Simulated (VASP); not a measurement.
# MoSe2 in VASP: further runs, part 2 of 2

VASP 6.6.1. Earlier steps stand in the parts before.

## 4. Single point, PBE+D3(BJ)

This run uses another cell than the first one.

Contents of INCAR:

```
  ALGO = Normal
  DIPOL = 0.5 0.5 0.500
  EDIFF = 1E-6
  ENCUT = 400
  GGA = PE
  GGA_COMPAT = F
  IDIPOL = 3
  ISIF = 2
  ISMEAR = 0
  IVDW = 12
  LASPH = T
  LCHARG = F
  LDIPOL = T
  LREAL = F
  LWAVE = F
  NBANDS = 20
  NELM = 120
  NELMDL = -8
  PREC = Accurate
  SIGMA = 0.02
```

Contents of KPOINTS:

```
k-points
0
Gamma
  9 9 1
```

Contents of POSCAR:

```
MoSe2
1.0
    3.2380000000      0.0000000000      0.0000000000
   -1.6190000000      2.8041902575      0.0000000000
    0.0000000000      0.0000000000     32.6832869434
Se Mo
2 1
Direct
    0.3333333333      0.6666666667      0.4514010548
    0.3333333333      0.6666666667      0.5485761035
    0.0000000000      0.0000000000      0.4999876968
```

Potentials or basis: VASP PAW PBE potentials, release 64 (Se, Mo_sv).

Run with:

```bash
$ cat potpaw_PBE.64/Se/POTCAR potpaw_PBE.64/Mo_sv/POTCAR > POTCAR
$ mpirun -np 1 vasp_std > vasp.out
```

OUTCAR:

```text
EDIFF = 1E-6
   ENCUT = 400
   GGA = PE
   ISIF = 2
   ISMEAR = 0
   IVDW = 12
   LASPH = T
   LREAL = F
   NELM = 120
   NELMDL = -8
   PREC = Accurate
 IVDW          = 12

 ion  position               nearest neighbor table
   1  0.333  0.667  0.451-   3 2.45   3 2.45   3 2.45
   2  0.333  0.667  0.549-   3 2.45   3 2.45   3 2.45
   3  0.000  0.000  0.500-   1 2.45   1 2.45   1 2.45   2 2.45   2 2.45   2 2.45

  LATTYP: Found a hexagonal cell.
 ALAT       =     3.2380000000
 C/A-ratio  =    10.0936648991

[... 464 lines left out ...]

 E8    (eV) :    -0.5027

  FORCE on cell =-STRESS in cart. coord.  units (eV):
  Direction    XX          YY          ZZ          XY          YZ          ZX
  --------------------------------------------------------------------------------------
  -------------------------------------------------------------------------------------
  Total       3.53797     3.53797     6.28107     0.00000     0.00000    -0.00000
  in kB      19.10094    19.10094    33.91049     0.00000     0.00000    -0.00000
  external pressure =       24.04 kB  Pullay stress =        0.00 kB

 VOLUME and BASIS-vectors are now :
 -----------------------------------------------------------------------------
  energy-cutoff  :      400.00
  volume of cell :      296.76
      direct lattice vectors                 reciprocal lattice vectors
     3.238000000  0.000000000  0.000000000     0.308832613  0.178304592  0.000000000
    -1.619000000  2.804190258  0.000000000     0.000000000  0.356609184  0.000000000
     0.000000000  0.000000000 32.683286943     0.000000000  0.000000000  0.030596678

 POSITION                                       TOTAL-FORCE (eV/Angst)
 -----------------------------------------------------------------------------------
     -0.00000      1.86946     14.75327        -0.000000      0.000000     -2.017160
     -0.00000      1.86946     17.92927        -0.000000      0.000000      2.017160
      0.00000      0.00000     16.34124         0.000000      0.000000     -0.000000
 -----------------------------------------------------------------------------------
    total drift:                                0.000000     -0.000000     -0.047968

  FREE ENERGIE OF THE ION-ELECTRON SYSTEM (eV)
  ---------------------------------------------------
  free  energy   TOTEN  =       -20.7967679689 eV

  energy  without entropy=      -20.7967679689  energy(sigma->0) =      -20.79676797

 vacuum level on the upper side and lower side of the slab         2.225         2.234
```

OSZICAR:

```text
N       E                     dE             d eps       ncg     rms          rms(c)
DAV:   1     0.138191099324E+03    0.13819E+03   -0.11665E+04   672   0.786E+02
DAV:   2    -0.907992230623E+01   -0.14727E+03   -0.14288E+03   704   0.189E+02
DAV:   3    -0.204736280790E+02   -0.11394E+02   -0.11344E+02   664   0.485E+01
[... 16 lines left out ...]
DAV:  20    -0.197045661389E+02   -0.76135E-04   -0.27671E-06   500   0.581E-03    0.338E-03
DAV:  21    -0.197045900627E+02   -0.23924E-04   -0.73259E-07   512   0.305E-03    0.128E-03
DAV:  22    -0.197046005614E+02   -0.10499E-04   -0.26951E-07   448   0.141E-03    0.416E-04
DAV:  23    -0.197046048897E+02   -0.43283E-05   -0.12358E-07   404   0.759E-04    0.262E-04
DAV:  24    -0.197046058170E+02   -0.92729E-06   -0.15962E-08   380   0.378E-04
   1 F= -.20796768E+02 E0= -.20796768E+02  d E =-.445060E-61
```

stdout:

```text
POSCAR found type information on POSCAR SeMo
 POSCAR found :  2 types and       3 ions
 scaLAPACK will be used
 LDA part: xc-table for (Slater+PW92), standard interpolation
 POSCAR, INCAR and KPOINTS ok, starting setup
 FFT: planning ... GRIDC
 FFT: planning ... GRID_SOFT
 FFT: planning ... GRID
 WAVECAR not read
 entering main loop
```

Wall time 60 s (1 thread of AMD EPYC 9R45 (Zen 5), shared host); peak memory 0.32 GiB.

What came out:

```
Free energy                : -20.7968 eV
Largest force              : 2.017 eV/Å
Band gap on the k mesh     : 1.55 eV
Dispersion energy per atom : -0.364 eV
```

Forces on the atoms (eV/Å):
```
Se   0.000  0.000 -2.017
Se   0.000  0.000  2.017
Mo   0.000  0.000  0.000
```

## 5. Single point, PBE+D3(BJ)

This run uses another cell than the first one.

Contents of INCAR:

```
  ALGO = Normal
  DIPOL = 0.5 0.5 0.500
  EDIFF = 1E-6
  ENCUT = 400
  GGA = PE
  GGA_COMPAT = False
  IDIPOL = 3
  ISIF = 2
  ISMEAR = 0
  IVDW = 12
  LASPH = True
  LCHARG = False
  LDIPOL = True
  LREAL = False
  LWAVE = False
  NBANDS = 20
  NELM = 120
  NELMDL = -8
  PREC = Accurate
  SIGMA = 0.02
```

KPOINTS is that of step 4.

Contents of POSCAR:

```
MoSe2
1.0
    3.2380000000      0.0000000000      0.0000000000
   -1.6190000000      2.8041902575      0.0000000000
    0.0000000000      0.0000000000     32.6832869434
Se Mo
2 1
Direct
    0.3333333333      0.6666666667      0.4496264475
    0.3333333333      0.6666666667      0.5503507108
    0.0000000000      0.0000000000      0.4999876645
```

Run with:

```bash
$ cat potpaw_PBE.64/Se/POTCAR potpaw_PBE.64/Mo_sv/POTCAR > POTCAR
$ mpirun -np 1 vasp_std > vasp.out
```

It took 61 s on 1 thread of AMD EPYC 9R45 (Zen 5), shared host; peak memory 0.32 GiB.

The run converged. Its results:

```
Free energy                : -20.9607 eV
Largest force              : 0.839 eV/Å
Band gap on the k mesh     : 1.64 eV
Dispersion energy per atom : -0.359 eV
```

Forces on the atoms (eV/Å):
```
Se   0.000  0.000 -0.839
Se   0.000  0.000  0.839
Mo   0.000  0.000  0.000
```

Levels at points of the mesh, in eV from the valence-band top:
```csv
k point,band 11,band 12,band 13,band 14,band 15,band 16
"(0.00, 0.00, 0.00)",-1.14,-1.14,-0.36,3.11,3.11,3.40
```

## 6. Single point, PBE+D3(BJ)

This run uses another cell than the first one.

Contents of INCAR:

```
  PREC = Accurate
  ENCUT = 400
  EDIFF = 1E-6
  ISMEAR = 0
  SIGMA = 0.02
  LREAL = False
  LASPH = True
  NELM = 120
  ALGO = Normal
  ISIF = 2
  LWAVE = False
  LCHARG = False
  LDIPOL = True
  IDIPOL = 3
  DIPOL = 0.5 0.5 0.500
  GGA = PE
  IVDW = 12
  NBANDS = 20
  GGA_COMPAT = False
  NELMDL = -8
```

Contents of KPOINTS:

```
regular mesh
0
Gamma
  9 9 1
```

Contents of POSCAR:

```
MoSe2
1.0
    3.2380000000      0.0000000000      0.0000000000
   -1.6190000000      2.8041902575      0.0000000000
    0.0000000000      0.0000000000     32.6832869434
Se Mo
2 1
Direct
    0.3333333333      0.6666666667      0.4478518402
    0.3333333333      0.6666666667      0.5521253181
    0.0000000000      0.0000000000      0.4999876323
```

Potentials or basis: VASP PAW PBE potentials, release 64 (Se, Mo_sv).

Run with:

```bash
$ cat potpaw_PBE.64/Se/POTCAR potpaw_PBE.64/Mo_sv/POTCAR > POTCAR
$ mpirun -np 1 vasp_std > vasp.out
```

Run time: 59 s. Hardware: 1 thread of AMD EPYC 9R45 (Zen 5), shared host; peak memory 0.32 GiB.

Results (log left out):

```yaml
Free_energy: -20.9978 eV
Largest_force: 0.172 eV/Å
Band_gap_on_the_k_mesh: 1.53 eV (least direct gap 1.72 eV)
Dispersion_energy_per_atom: -0.355 eV
```

Forces on the atoms (eV/Å):
```
Se   0.000  0.000  0.172
Se   0.000  0.000 -0.172
Mo   0.000  0.000  0.000
```

Levels at points of the mesh, in eV from the valence-band top:
```
           k point  band 9  band 10  band 11  band 12  band 13  band 14  band 15  band 16  band 17  band 18
(0.00, 0.00, 0.00)   -1.97    -1.97    -0.97    -0.97    -0.57     3.02     3.02     3.21     3.21     4.59
```

## 7. Summary

| cell | gap on the mesh (eV) | largest force (eV/Å) |
| --- | --- | --- |
| a = 3.195, b = 3.195, c = 32.683 Å, angles 90.0, 90.0, 120.0°, 3 atoms, atomic positions A | 1.63 | 0.61 |
| a = 3.195, b = 3.195, c = 32.683 Å, angles 90.0, 90.0, 120.0°, 3 atoms, atomic positions B | 1.42 | 0.38 |
| a = 3.238, b = 3.238, c = 32.683 Å, angles 90.0, 90.0, 120.0°, 3 atoms, atomic positions C | 1.55 | 2.02 |
| a = 3.238, b = 3.238, c = 32.683 Å, angles 90.0, 90.0, 120.0°, 3 atoms, atomic positions D | 1.64 | 0.84 |
| a = 3.238, b = 3.238, c = 32.683 Å, angles 90.0, 90.0, 120.0°, 3 atoms, atomic positions E | 1.53 | 0.17 |

Alike in all rows: task single point; level PBE+D3(BJ); potentials or basis VASP PAW PBE potentials, release 64 (Se, Mo_sv); no spin polarisation; k mesh 9 × 9 × 1; cutoff (eV) 400; smearing gaussian 0.02 eV.

Total energies depend on the potentials used, so only differences within one code and one set of settings carry meaning.
